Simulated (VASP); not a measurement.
# Ir (P6_3/mmc) in VASP: a series of runs, part 2 of 2

VASP 6.6.1. The steps go on from the part before.

**3. Single point, PBEsol**

The input, INCAR:

```
PREC = Accurate
ENCUT = 560
EDIFF = 1E-6
ISMEAR = 0
SIGMA = 0.1
LREAL = F
LASPH = T
NELM = 120
ALGO = Normal
ISIF = 2
LWAVE = F
LCHARG = F
GGA = PS
NBANDS = 78
GGA_COMPAT = F
```

The input, KPOINTS:

```
Automatic mesh
0
Gamma
  8 6 6
```

The input, POSCAR:

```
Ir
1.0
    0.0000000000      0.0000000000      4.4194848116
    2.7154584167     -4.7033119437      0.0000000000
    2.7154584168      4.7033119436      0.0000000000
Ir
8
Direct
    0.2500000000      0.3333333333      0.1666666667
    0.2500000000      0.8333333333      0.1666666667
    0.2500000000      0.3333333333      0.6666666667
    0.2500000000      0.8333333333      0.6666666667
    0.7500000000      0.6666666667      0.3333333333
    0.7500000000      0.1666666667      0.3333333333
    0.7500000000      0.6666666667      0.8333333333
    0.7500000000      0.1666666667      0.8333333333
```

Potentials or basis: VASP PAW PBE potentials, release 64 (Ir_sv_GW).

The run is started by

```console
$ cat potpaw_PBE.64/Ir_sv_GW/POTCAR > POTCAR
$ mpirun -np 1 vasp_std > vasp.out
```

OUTCAR:

```text
PREC = Accurate
   ENCUT = 560
   EDIFF = 1E-6
   ISMEAR = 0
   LREAL = F
   LASPH = T
   NELM = 120
   ISIF = 2
   GGA = PS

 ion  position               nearest neighbor table
   1  0.250  0.333  0.167-   6 2.71   6 2.71   8 2.71   8 2.71   5 2.71   5 2.71   3 2.72   3 2.72
                             4 2.72   4 2.72   2 2.72   2 2.72
   2  0.250  0.833  0.167-   5 2.71   5 2.71   7 2.71   7 2.71   6 2.71   6 2.71   4 2.72   4 2.72
                             3 2.72   3 2.72   1 2.72   1 2.72
   3  0.250  0.333  0.667-   8 2.71   8 2.71   6 2.71   6 2.71   7 2.71   7 2.71   1 2.72   1 2.72
                             2 2.72   2 2.72   4 2.72   4 2.72
   4  0.250  0.833  0.667-   7 2.71   7 2.71   5 2.71   5 2.71   8 2.71   8 2.71   2 2.72   2 2.72
                             1 2.72   1 2.72   3 2.72   3 2.72
   5  0.750  0.667  0.333-   2 2.71   2 2.71   4 2.71   4 2.71   1 2.71   1 2.71   7 2.72   7 2.72
                             8 2.72   8 2.72   6 2.72   6 2.72
   6  0.750  0.167  0.333-   1 2.71   1 2.71   3 2.71   3 2.71   2 2.71   2 2.71   8 2.72   8 2.72
                             7 2.72   7 2.72   5 2.72   5 2.72
   7  0.750  0.667  0.833-   4 2.71   4 2.71   2 2.71   2 2.71   3 2.71   3 2.71   5 2.72   5 2.72
                             6 2.72   6 2.72   8 2.72   8 2.72
   8  0.750  0.167  0.833-   3 2.71   3 2.71   1 2.71   1 2.71   4 2.71   4 2.71   6 2.72   6 2.72
                             5 2.72   5 2.72   7 2.72   7 2.72
[... 7 lines left out ...]
 A1 = (   2.7154584167,  -4.7033119437,   0.0000000000)
 A2 = (   2.7154584168,   4.7033119436,   0.0000000000)
 A3 = (   0.0000000000,   0.0000000000,   4.4194848116)

Analysis of symmetry for initial positions (statically):
=====================================================================
 Subroutine PRICEL returns following result:

  LATTYP: Found a hexagonal cell.
 ALAT       =     2.7154584168
 C/A-ratio  =     1.6275280757

  Lattice vectors:

 A1 = (   1.3577292083,  -2.3516559719,   0.0000000000)
 A2 = (   1.3577292084,   2.3516559718,   0.0000000000)
 A3 = (   0.0000000000,   0.0000000000,   4.4194848116)

   4 primitive cells build up your supercell.

 Routine SETGRP: Setting up the symmetry group for a
 hexagonal supercell.

 Subroutine GETGRP returns: Found 24 space group operations
 (whereof 12 operations were pure point group operations)
 out of a pool of 24 trial point group operations.

The static configuration has the point symmetry D_3d.
 The point group associated with its full space group is D_6h.

Analysis of symmetry for dynamics (positions and initial velocities):
=====================================================================
 Subroutine PRICEL returns following result:

  LATTYP: Found a hexagonal cell.
 ALAT       =     2.7154584168
 C/A-ratio  =     1.6275280757

  Lattice vectors:

 A1 = (   1.3577292083,  -2.3516559719,   0.0000000000)
 A2 = (   1.3577292084,   2.3516559718,   0.0000000000)
 A3 = (   0.0000000000,   0.0000000000,   4.4194848116)

   4 primitive cells build up your supercell.

 Routine SETGRP: Setting up the symmetry group for a
 hexagonal supercell.

 Subroutine GETGRP returns: Found 24 space group operations
 (whereof 12 operations were pure point group operations)
 out of a pool of 24 trial point group operations.

The dynamic configuration has the point symmetry D_3d.
 The point group associated with its full space group is D_6h.

 Subroutine INISYM returns: Found 24 space group operations
 (whereof 12 operations are pure point group operations),
[... 78 lines left out ...]
   k-points           NKPTS =     35   k-points in BZ     NKDIM =     35   number of bands    NBANDS=     78
   number of dos      NEDOS =    301   number of ions     NIONS =      8
   total plane-waves  NPLWV =  63504
   dimension x,y,z NGX =    36 NGY =   42 NGZ =   42
   dimension x,y,z NGXF=    72 NGYF=   84 NGZF=   84
   ions per type =               8
   NGX,Y,Z   is equivalent  to a cutoff of  13.54, 12.86, 12.86 a.u.
   NGXF,Y,Z  is equivalent  to a cutoff of  27.08, 25.71, 25.71 a.u.
 SYSTEM =  unknown system
   PREC   = accura    normal or accurate (medium, high low for compatibility)
   ISTART =      0    job   : 0-new  1-cont  2-samecut
   ICHARG =      2    charge: 1-file 2-atom 10-const
   ISPIN  =      1    spin polarized calculation?
   LNONCOLLINEAR =      F non collinear calculations
   LSORBIT =      F    spin-orbit coupling
   LASPH  =      T    aspherical Exc in radial PAW
   ENCUT  =  560.0 eV  41.16 Ry    6.42 a.u.   8.53 10.48 10.48*2*pi/ulx,y,z
   NELM   =    120;   NELMIN=  2; NELMDL= -5     # of ELM steps
   EDIFF  = 0.1E-05   stopping-criterion for ELM
   LREAL  =      F    real-space projection
   EDIFFG = 0.1E-04   stopping-criterion for IOM
   NSW    =      0    number of steps for IOM
   IBRION =     -1    ionic relax: 0-MD 1-quasi-New 2-CG
   NFREE  =      0    steps in history (QN), initial steepest desc. (CG)
   ISIF   =      2    stress and relaxation
   ISYM   =      2    0-nonsym 1-usesym 2-fastsym
   POTIM  = 0.5000    time-step for ionic-motion
   TEBEG  =    0.0;   TEEND  =   0.0 temperature during run
   PSTRESS=    0.0 pullay stress
   NELECT =     136.0000    total number of electrons
   NUPDOWN=      -1.0000    fix difference up-down
   EMIN   =  10.00;   EMAX   =-10.00  energy-range for DOS
   EFERMI =   0.00;   METHOD = LEGACY
   ISMEAR =     0;   SIGMA  =   0.10  broadening in eV -4-tet -1-fermi 0-gaus
   EFERMI_NEDOS =   21; number of points for ismear=-14 and -15
   IALGO  =     38    algorithm
   IMIX   =      4    mixing-type and parameters
     AMIX     =   0.40;   BMIX     =  1.00
     AMIX_MAG =   1.60;   BMIX_MAG =  1.00
  volume/ion in A,a.u.               =      14.11        95.23
  Fermi-wavevector in a.u.,A,eV,Ry     =   1.741960  3.291828 41.285872  3.034426
  Thomas-Fermi vector in A             =   2.814317
   LORBIT       =      0    0 simple, 1 ext, 2 COOP (PROOUT), +10 PAW based schemes
   GGA     = PS    functional components
   LHFCALC =     F    Hartree Fock is set to
   AEXX    =    0.0000 exact exchange contribution
   IVDW    =     0    specifies the selected vdW correction
   LEPSILON=     F    determine dielectric tensor
   LRPA    =     F    only Hartree local field effects (RPA)
 non-spin polarized calculation
 Gauss-broadening in eV      SIGMA  =   0.10
  energy-cutoff  :      560.00
  volume of cell :      112.89
 maximum number of plane-waves:      3425
 NGX is ok and might be reduce to    36
   NGX = 17   NGY = 21   NGZ = 21

 number of electron     136.0000000 magnetization

 Free energy of the ion-electron system (eV)
  ---------------------------------------------------
  ext. energy  EPLUGINS =         0.00000000
  ---------------------------------------------------
  free energy    TOTEN  =       -82.64174886 eV

  energy without entropy =      -82.59522522  energy(sigma->0) =      -82.61848704

 E-fermi :  12.9102     XC(G=0): -14.7211

 val. band max:       12.8890966925   @ k =   0.1250   0.3333   0.1667
 cond. band min:      12.9161472056   @ k =   0.3750   0.5000   0.0000
 fundamental gap:      0.0270505130
 Fermi energy:        12.9102299975

 k-point     1 :       0.0000    0.0000    0.0000
  band No.  band energies     occupation
      1     -80.2248      2.00000
      2     -80.1592      2.00000
      3     -80.1592      2.00000
      4     -80.1592      2.00000
      5     -80.1583      2.00000
      6     -80.1379      2.00000
[... 1933 lines left out ...]
     77      15.6098      0.00000
     78      15.6098      0.00000

 [... further k-points ...]

------------------------ aborting loop because EDIFF is reached ----------------------------------------

  FORCE on cell =-STRESS in cart. coord.  units (eV):
  Direction    XX          YY          ZZ          XY          YZ          ZX
  --------------------------------------------------------------------------------------
  -------------------------------------------------------------------------------------
  Total       -1.3652424     -1.3652424     -1.3679546      0.0000000      0.0000000      0.0000000
  in kB      -19.3763409    -19.3763409    -19.4148340      0.0000000      0.0000000      0.0000000
  external PRESSURE =     -19.3891719 kB  Pullay stress =       0.0000000 kB

 VOLUME and BASIS-vectors are now :
 -----------------------------------------------------------------------------
  energy-cutoff  :      560.00
  volume of cell :      112.89
      direct lattice vectors                 reciprocal lattice vectors
     0.000000000  0.000000000  4.419484812     0.000000000  0.000000000  0.226270718
     2.715458417 -4.703311944  0.000000000     0.184130973 -0.106308067  0.000000000
     2.715458417  4.703311944  0.000000000     0.184130973  0.106308067  0.000000000

 POSITION                                       TOTAL-FORCE (eV/Angst)
 -----------------------------------------------------------------------------------
      1.35773     -0.78389      1.10487         0.000000     -0.000000      0.000000
      2.71546     -3.13554      1.10487        -0.000000     -0.000000      0.000000
      2.71546      1.56777      1.10487         0.000000     -0.000000      0.000000
      4.07319     -0.78389      1.10487         0.000000     -0.000000     -0.000000
      2.71546     -1.56777      3.31461        -0.000000      0.000000      0.000000
      1.35773      0.78389      3.31461         0.000000      0.000000      0.000000
      4.07319      0.78389      3.31461        -0.000000      0.000000     -0.000000
      2.71546      3.13554      3.31461        -0.000000      0.000000      0.000000
 -----------------------------------------------------------------------------------
    total drift:                                0.000001     -0.000001      0.000001

  FREE ENERGIE OF THE ION-ELECTRON SYSTEM (eV)
  ---------------------------------------------------
  free  energy   TOTEN  =       -82.6417488578 eV

  energy  without entropy=      -82.5952252165  energy(sigma->0) =      -82.61848704
```

Run time: 2.4 min. Hardware: 1 thread of Intel Xeon 6975P-C (Granite Rapids), shared host; peak memory 0.39 GiB.

What came out:

```
Free energy            : -82.6417 eV
Pressure               : -1.9 GPa
Band gap on the k mesh : zero (bands 68 and 69 overlap by 1.35 eV)
```

Caveat: the PAW data sets were made with another functional, which shifts forces and pressure a little; spin-orbit coupling is left out, which moves the levels of the heavy elements.

The gap in the log of VASP goes by the Fermi energy; the results here count the filled bands.